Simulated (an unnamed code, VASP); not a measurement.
## Ti: VASP beside the unnamed code

```xyz
1
Lattice="0.0000 2.0015 2.0015 2.0015 0.0000 2.0015 2.0015 2.0015 0.0000" Properties=species:S:1:pos:R:3 pbc="T T T"
Ti    0.0000    0.0000    0.0000
```

Alike in both runs: functional LDA; k mesh 15 × 15 × 15; occupations fermi-dirac, width 0.05 eV; no spin polarisation.

The unnamed code relaxed the structure, and its values are those at the end. VASP's run is a single point on that final structure, the one shown.

```csv
,VASP,unnamed code
version,VASP 6.6.1,unnamed code
potentials or method,"VASP PAW LDA potentials, release 64 (Ti_sv), cutoff 500 eV","plane waves, PAW"
valence electrons in the cell,12,12
```

The unnamed code gave:

- pressure (GPa): 0.0

Problem. What did VASP give for the same quantities?

Solution. Pressure (GPa): -0.3.

LDA's correlation is that of Perdew and Zunger in VASP and of Perdew and Wang (1992) in the unnamed code.
